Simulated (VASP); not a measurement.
# Al3GaAs4 (P-43m) in VASP: notebook

The runs below take Al3GaAs4 through single point, relaxation of cell and atoms, with PBEsol.

All numbers are computed with VASP 6.6.1; they aren't measurements. Logs are shortened: lines on timing, memory, paths and dates and some standing lists are left out, and cuts for length are marked.

## (1) The cell of the first run

The structure is cubic, space group P-43m (No. 215). The conventional cell has a = 5.671 Å, b = 5.671 Å, c = 5.671 Å, α = 90.00°, β = 90.00°, γ = 90.00°. Al (site symmetry -42m) has 4 As at 2.46 Å within 3.2 Å. Ga (site symmetry -43m) has 4 As at 2.46 Å within 3.2 Å. As (site symmetry 3m) has 3 Al at 2.46 Å and 1 Ga at 2.46 Å within 3.2 Å.

## (2) Single point, PBEsol

File INCAR:

```
SYSTEM = Al3GaAs4
  PREC = Accurate
  ENCUT = 520
  EDIFF = 1E-6
  ISMEAR = 0
  SIGMA = 0.02
  LREAL = .False.
  LASPH = .True.
  NELM = 80
  ALGO = Normal
  ISIF = 2
  LWAVE = .False.
  LCHARG = .False.
  GGA = PS
  NBANDS = 31
```

File KPOINTS:

```
Automatic mesh
0
Gamma
  6 6 6
  0 0 0
```

File POSCAR:

```
Al3GaAs4
1.0
    5.6709352630      0.0000000000      0.0000000000
    0.0000000000      5.6709352630      0.0000000000
    0.0000000000      0.0000000000      5.6709352630
Al Ga As
3 1 4
Direct
    0.5000000000      0.5000000000      0.0000000000
    0.5000000000      0.0000000000      0.5000000000
    0.0000000000      0.5000000000      0.5000000000
    0.0000000000      0.0000000000      0.0000000000
    0.7498353625      0.7498353625      0.2501646375
    0.7498353625      0.2501646375      0.7498353625
    0.2501646375      0.7498353625      0.7498353625
    0.2501646375      0.2501646375      0.2501646375
```

Potentials or basis: VASP PAW PBE potentials, release 64 (Al, Ga_d, As).

Run with:

```bash
$ cat potpaw_PBE.64/Al/POTCAR potpaw_PBE.64/Ga_d/POTCAR potpaw_PBE.64/As/POTCAR > POTCAR
$ mpirun -np 1 vasp_std > vasp.out
```

OUTCAR:

```text
SYSTEM = Al3GaAs4
   PREC = Accurate
   ENCUT = 520
   EDIFF = 1E-6
   ISMEAR = 0
   LREAL = .False.
   LASPH = .True.
   NELM = 80
   ISIF = 2
   GGA = PS

 ion  position               nearest neighbor table
   1  0.500  0.500  0.000-   5 2.46   6 2.46   7 2.46   8 2.46
   2  0.500  0.000  0.500-   5 2.46   6 2.46   7 2.46   8 2.46
   3  0.000  0.500  0.500-   5 2.46   6 2.46   7 2.46   8 2.46
   4  0.000  0.000  0.000-   5 2.46   6 2.46   7 2.46   8 2.46
   5  0.750  0.750  0.250-   1 2.46   2 2.46   3 2.46   4 2.46
   6  0.750  0.250  0.750-   1 2.46   2 2.46   3 2.46   4 2.46
   7  0.250  0.750  0.750-   1 2.46   2 2.46   3 2.46   4 2.46
   8  0.250  0.250  0.250-   1 2.46   2 2.46   3 2.46   4 2.46

  LATTYP: Found a simple cubic cell.
 ALAT       =     5.6709352630

  Lattice vectors:

 A1 = (   5.6709352630,   0.0000000000,   0.0000000000)
 A2 = (   0.0000000000,   5.6709352630,   0.0000000000)
 A3 = (   0.0000000000,   0.0000000000,   5.6709352630)

Analysis of symmetry for initial positions (statically):
=====================================================================
 Subroutine PRICEL returns:
 Original cell was already a primitive cell.

 Routine SETGRP: Setting up the symmetry group for a
 simple cubic supercell.

 Subroutine GETGRP returns: Found 24 space group operations
 (whereof 24 operations were pure point group operations)
 out of a pool of 48 trial point group operations.

The static configuration has the point symmetry T_d .

Analysis of symmetry for dynamics (positions and initial velocities):
=====================================================================
 Subroutine PRICEL returns:
 Original cell was already a primitive cell.

 Routine SETGRP: Setting up the symmetry group for a
 simple cubic supercell.

 Subroutine GETGRP returns: Found 24 space group operations
 (whereof 24 operations were pure point group operations)
 out of a pool of 48 trial point group operations.

The dynamic configuration has the point symmetry T_d .

 Subroutine INISYM returns: Found 24 space group operations
 (whereof 24 operations are pure point group operations),
 and found     1 'primitive' translations

----------------------------------------------------------------------------------------

                                     Primitive cell

  volume of cell :     182.3745

  direct lattice vectors                    reciprocal lattice vectors
     5.670935263  0.000000000  0.000000000     0.176337756  0.000000000  0.000000000
     0.000000000  5.670935263  0.000000000     0.000000000  0.176337756  0.000000000
     0.000000000  0.000000000  5.670935263     0.000000000  0.000000000  0.176337756

  length of vectors
     5.670935263  5.670935263  5.670935263     0.176337756  0.176337756  0.176337756

  position of ions in fractional coordinates (direct lattice)
     0.500000000  0.500000000  0.000000000
     0.500000000  0.000000000  0.500000000
     0.000000000  0.500000000  0.500000000
     0.000000000  0.000000000  0.000000000
     0.749835363  0.749835363  0.250164637
     0.749835363  0.250164637  0.749835363
     0.250164637  0.749835363  0.749835363
     0.250164637  0.250164637  0.250164637

  ion indices of the primitive-cell ions
   primitive index   ion index
                 1           1
                 2           2
                 3           3
                 4           4
                 5           5
                 6           6
                 7           7
                 8           8

----------------------------------------------------------------------------------------

 KPOINTS: Automatic mesh

Automatic generation of k-mesh.
 Grid dimensions read from file:
 generate k-points for:    6    6    6

 Generating k-lattice:

  Cartesian coordinates                     Fractional coordinates (reciprocal lattice)
     0.029389626  0.000000000  0.000000000     0.166666667  0.000000000  0.000000000
     0.000000000  0.029389626  0.000000000     0.000000000  0.166666667  0.000000000
     0.000000000  0.000000000  0.029389626     0.000000000  0.000000000  0.166666667

  Length of vectors
     0.029389626  0.029389626  0.029389626

  Shift w.r.t. Gamma in fractional coordinates (k-lattice)
     0.000000000  0.000000000  0.000000000

 Subroutine IBZKPT returns following result:
 ===========================================

 Found     20 irreducible k-points:

 Following reciprocal coordinates:
            Coordinates               Weight
  0.000000  0.000000  0.000000      1.000000
  0.166667  0.000000  0.000000      6.000000
  0.333333  0.000000  0.000000      6.000000
  0.500000  0.000000  0.000000      3.000000
  0.166667  0.166667  0.000000     12.000000
  0.333333  0.166667  0.000000     24.000000
[... 12 lines left out ...]
  0.500000  0.500000  0.333333      6.000000
  0.500000  0.500000  0.500000      1.000000
   k-points           NKPTS =     20   k-points in BZ     NKDIM =     20   number of bands    NBANDS=     31
   number of dos      NEDOS =    301   number of ions     NIONS =      8
   total plane-waves  NPLWV =  74088
   dimension x,y,z NGX =    42 NGY =   42 NGZ =   42
   dimension x,y,z NGXF=    84 NGYF=   84 NGZF=   84
   ions per type =               3   1   4
   NGX,Y,Z   is equivalent  to a cutoff of  12.31, 12.31, 12.31 a.u.
   NGXF,Y,Z  is equivalent  to a cutoff of  24.62, 24.62, 24.62 a.u.
 SYSTEM =  Al3GaAs4
   PREC   = accura    normal or accurate (medium, high low for compatibility)
   ISTART =      0    job   : 0-new  1-cont  2-samecut
   ICHARG =      2    charge: 1-file 2-atom 10-const
   ISPIN  =      1    spin polarized calculation?
   LNONCOLLINEAR =      F non collinear calculations
   LSORBIT =      F    spin-orbit coupling
   LASPH  =      T    aspherical Exc in radial PAW
   ENCUT  =  520.0 eV  38.22 Ry    6.18 a.u.  10.54 10.54 10.54*2*pi/ulx,y,z
   NELM   =     80;   NELMIN=  2; NELMDL= -5     # of ELM steps
   EDIFF  = 0.1E-05   stopping-criterion for ELM
   LREAL  =      F    real-space projection
   EDIFFG = 0.1E-04   stopping-criterion for IOM
   NSW    =      0    number of steps for IOM
   IBRION =     -1    ionic relax: 0-MD 1-quasi-New 2-CG
   NFREE  =      0    steps in history (QN), initial steepest desc. (CG)
   ISIF   =      2    stress and relaxation
   ISYM   =      2    0-nonsym 1-usesym 2-fastsym
   POTIM  = 0.5000    time-step for ionic-motion
   TEBEG  =    0.0;   TEEND  =   0.0 temperature during run
   PSTRESS=    0.0 pullay stress
   NELECT =      42.0000    total number of electrons
   NUPDOWN=      -1.0000    fix difference up-down
   EMIN   =  10.00;   EMAX   =-10.00  energy-range for DOS
   EFERMI =   0.00;   METHOD = LEGACY
   ISMEAR =     0;   SIGMA  =   0.02  broadening in eV -4-tet -1-fermi 0-gaus
   EFERMI_NEDOS =   21; number of points for ismear=-14 and -15
   IALGO  =     38    algorithm
   IMIX   =      4    mixing-type and parameters
     AMIX     =   0.40;   BMIX     =  1.00
     AMIX_MAG =   1.60;   BMIX_MAG =  1.00
  volume/ion in A,a.u.               =      22.80       153.84
  Fermi-wavevector in a.u.,A,eV,Ry     =   1.003467  1.896278 13.700341  1.006947
  Thomas-Fermi vector in A             =   2.136021
   LORBIT       =      0    0 simple, 1 ext, 2 COOP (PROOUT), +10 PAW based schemes
   GGA     = PS    functional components
   LHFCALC =     F    Hartree Fock is set to
   AEXX    =    0.0000 exact exchange contribution
   IVDW    =     0    specifies the selected vdW correction
   LEPSILON=     F    determine dielectric tensor
   LRPA    =     F    only Hartree local field effects (RPA)
 non-spin polarized calculation
 Gauss-broadening in eV      SIGMA  =   0.02
  energy-cutoff  :      520.00
  volume of cell :      182.37
 maximum number of plane-waves:      4945
   NGX = 21   NGY = 21   NGZ = 21

 number of electron      42.0000025 magnetization

 Free energy of the ion-electron system (eV)
  ---------------------------------------------------
  ext. energy  EPLUGINS =         0.00000000
  ---------------------------------------------------
  free energy    TOTEN  =       -39.26506757 eV

  energy without entropy =      -39.26506757  energy(sigma->0) =      -39.26506757

 E-fermi :   3.8629     XC(G=0):  -9.3154

 val. band max:        3.7318779113   @ k =   0.0000   0.0000   0.0000
 cond. band min:       4.7931436195   @ k =   0.5000   0.5000   0.5000
 fundamental gap:      1.0612657082
 Fermi energy:         3.8629243662

 k-point     1 :       0.0000    0.0000    0.0000
  band No.  band energies     occupation
      1     -10.7402      2.00000
      2     -10.7402      2.00000
      3     -10.7402      2.00000
      4     -10.6639      2.00000
      5     -10.6639      2.00000
      6      -8.3255      2.00000
[... 23 lines left out ...]
     30       7.8543      0.00000
     31       7.8543      0.00000

 k-point     2 :       0.1667    0.0000    0.0000
  band No.  band energies     occupation
      1     -10.7408      2.00000
      2     -10.7405      2.00000
      3     -10.7405      2.00000
      4     -10.6638      2.00000
      5     -10.6636      2.00000
      6      -8.2308      2.00000
[... 23 lines left out ...]
     30       8.2566      0.00000
     31       8.2566      0.00000

 k-point     3 :       0.3333    0.0000    0.0000
  band No.  band energies     occupation
      1     -10.7420      2.00000
      2     -10.7411      2.00000
      3     -10.7411      2.00000
      4     -10.6637      2.00000
      5     -10.6631      2.00000
      6      -7.9552      2.00000
[... 567 lines left out ...]
     30       8.4827      0.00000
     31       8.5043      0.00000

 k-point    20 :       0.5000    0.5000    0.5000
  band No.  band energies     occupation
      1     -10.7446      2.00000
      2     -10.7446      2.00000
      3     -10.7446      2.00000
      4     -10.6621      2.00000
      5     -10.6621      2.00000
      6      -6.9879      2.00000
[... 23 lines left out ...]
     30       8.2885      0.00000
     31       8.2885      0.00000

------------------------ aborting loop because EDIFF is reached ----------------------------------------

  FORCE on cell =-STRESS in cart. coord.  units (eV):
  Direction    XX          YY          ZZ          XY          YZ          ZX
  --------------------------------------------------------------------------------------
  -------------------------------------------------------------------------------------
  Total        0.3196792      0.3196792      0.3196792     -0.0000000     -0.0000000      0.0000000
  in kB        2.8084124      2.8084124      2.8084124     -0.0000000     -0.0000000      0.0000000
  external PRESSURE =       2.8084124 kB  Pullay stress =       0.0000000 kB

 VOLUME and BASIS-vectors are now :
 -----------------------------------------------------------------------------
  energy-cutoff  :      520.00
  volume of cell :      182.37
      direct lattice vectors                 reciprocal lattice vectors
     5.670935263  0.000000000  0.000000000     0.176337756  0.000000000  0.000000000
     0.000000000  5.670935263  0.000000000     0.000000000  0.176337756  0.000000000
     0.000000000  0.000000000  5.670935263     0.000000000  0.000000000  0.176337756

 POSITION                                       TOTAL-FORCE (eV/Angst)
 -----------------------------------------------------------------------------------
      2.83547      2.83547      0.00000         0.000000     -0.000000      0.000000
      2.83547      0.00000      2.83547        -0.000000     -0.000000      0.000000
      0.00000      2.83547      2.83547        -0.000000     -0.000000      0.000000
      0.00000      0.00000      0.00000        -0.000000     -0.000000      0.000000
      4.25227      4.25227      1.41867         0.003740      0.003740     -0.003740
      4.25227      1.41867      4.25227         0.003740     -0.003740      0.003740
      1.41867      4.25227      4.25227        -0.003740      0.003740      0.003740
      1.41867      1.41867      1.41867        -0.003740     -0.003740     -0.003740
 -----------------------------------------------------------------------------------
    total drift:                               -0.000000     -0.000000      0.000000

  FREE ENERGIE OF THE ION-ELECTRON SYSTEM (eV)
  ---------------------------------------------------
  free  energy   TOTEN  =       -39.2650675720 eV

  energy  without entropy=      -39.2650675720  energy(sigma->0) =      -39.26506757
```

Wall time 70 s (1 thread of Intel Xeon Platinum 8124M at 3.00GHz (Skylake/Cascade Lake), shared host); peak memory 0.32 GiB.

What came out:

```
Free energy            : -39.2651 eV
Pressure               : 0.3 GPa
Largest force          : 0.006 eV/Å
Band gap on the k mesh : 1.06 eV (least direct gap 1.23 eV)
```

Forces on the atoms (eV/Å):
```
Al   0.000  0.000  0.000
Al   0.000  0.000  0.000
Al   0.000  0.000  0.000
Ga   0.000  0.000  0.000
As   0.004  0.004 -0.004
As   0.004 -0.004  0.004
As  -0.004  0.004  0.004
As  -0.004 -0.004 -0.004
```

Levels at points of the mesh, in eV from the valence-band top:
```csv
k point,band 19,band 20,band 21,band 22,band 23,band 24
"(0.00, 0.00, 0.00)",0.00,0.00,0.00,1.23,1.36,1.36
"(0.50, 0.00, 0.00)",-1.47,-1.36,-1.36,2.24,2.45,3.47
"(0.50, 0.50, 0.00)",-0.95,-0.95,-0.93,2.84,3.24,3.24
"(0.50, 0.50, 0.50)",-0.85,-0.85,-0.85,1.06,2.03,2.03
```

Caveat: the PAW data sets were made with another functional, which shifts forces and pressure a little.

## (3) Relaxation of cell and atoms, PBEsol

This run uses another cell than the first one, of 22.70 Å³/atom.

File INCAR:

```
PREC     = Accurate       # precision mode
ENCUT    = 600            # plane-wave cutoff, eV
EDIFF    = 1E-6           # SCF threshold, eV
ISMEAR   = 0              # smearing method
SIGMA    = 0.02           # smearing width, eV
LREAL    = False          # projectors in reciprocal space
LASPH    = True           # aspherical terms in the spheres
NELM     = 60             # most SCF steps
ALGO     = Normal         # electronic algorithm
ISIF     = 3              # what is computed and relaxed
LWAVE    = False          # write WAVECAR
LCHARG   = False          # write CHGCAR
GGA      = PS             # functional
IBRION   = 2              # ionic algorithm
NSW      = 100            # ionic steps
EDIFFG   = -0.005         # ionic threshold
```

File KPOINTS:

```
regular mesh
0
Gamma
  6 6 6
```

File POSCAR:

```
Al3GaAs4
1.0
    5.6629223060      0.0000000000      0.0000000000
    0.0000000000      5.6629223060      0.0000000000
    0.0000000000      0.0000000000      5.6629223060
Al Ga As
3 1 4
Direct
    0.5000000000      0.5000000000      0.0000000000
    0.5000000000      0.0000000000      0.5000000000
    0.0000000000      0.5000000000      0.5000000000
    0.0000000000      0.0000000000      0.0000000000
    0.7498268942      0.7498268942      0.2501731058
    0.7498268942      0.2501731058      0.7498268942
    0.2501731058      0.7498268942      0.7498268942
    0.2501731058      0.2501731058      0.2501731058
```

Potentials or basis: VASP PAW PBE potentials, release 64 (Al, Ga_d, As).

Run with:

```bash
$ cat potpaw_PBE.64/Al/POTCAR potpaw_PBE.64/Ga_d/POTCAR potpaw_PBE.64/As/POTCAR > POTCAR
$ mpirun -np 1 vasp_std > vasp.out
```

Wall time 3 min (1 thread of Intel Xeon Platinum 8124M at 3.00GHz (Skylake/Cascade Lake), shared host); peak memory 0.41 GiB.

Results (log left out):

- Free energy: -39.2657 eV
- Relaxed volume: 22.88 Å³/atom
- Relaxed cell: a = 5.678 Å, b = 5.678 Å, c = 5.678 Å, α = 90.00°, β = 90.00°, γ = 90.00°
- Space group after relaxing (to 0.1 Å): P-43m (No. 215)
- Energy gained by relaxing: 0.3 meV/atom
- Ionic steps: 3
- Pressure after relaxing: 0.0 GPa
- Largest force after relaxing: 0.004 eV/Å
- Band gap on the k mesh: 1.05 eV (least direct gap 1.22 eV)

Forces on the atoms (eV/Å):
```
Al   0.000  0.000  0.000
Al   0.000  0.000  0.000
Al   0.000  0.000  0.000
Ga   0.000  0.000  0.000
As   0.002  0.002 -0.002
As   0.002 -0.002  0.002
As  -0.002  0.002  0.002
As  -0.002 -0.002 -0.002
```

Step by step:
```csv
step,energy change (eV),largest force (eV/Å),pressure (GPa),volume (Å³)
1,0.0000,0.0083,0.58,181.60
2,-0.0020,0.0012,-0.29,183.79
3,-0.0026,0.0037,-0.02,183.05
```

Final structure:
```
Al Ga As
1.0
     5.67796    0.00000    0.00000
     0.00000    5.67796    0.00000
     0.00000    0.00000    5.67796
Al Ga As
3 1 4
Direct
  0.50000 0.50000 0.00000
  0.50000 0.00000 0.50000
  0.00000 0.50000 0.50000
  0.00000 0.00000 0.00000
  0.74985 0.74985 0.25015
  0.74985 0.25015 0.74985
  0.25015 0.74985 0.74985
  0.25015 0.25015 0.25015
```

Levels at points of the mesh, in eV from the valence-band top:
```
           k point  band 18  band 19  band 20  band 21  band 22  band 23  band 24  band 25
(0.00, 0.00, 0.00)    -2.26     0.00     0.00     0.00     1.22     1.37     1.37     1.37
(0.50, 0.00, 0.00)    -1.46    -1.46    -1.36    -1.36     2.24     2.45     3.46     3.60
(0.50, 0.50, 0.00)    -1.01    -0.95    -0.95    -0.93     2.83     3.24     3.24     3.35
(0.50, 0.50, 0.50)    -0.88    -0.85    -0.85    -0.85     1.05     2.02     2.02     2.02
```

Caveat: the PAW data sets were made with another functional, which shifts forces and pressure a little. A k mesh can miss the band edges.
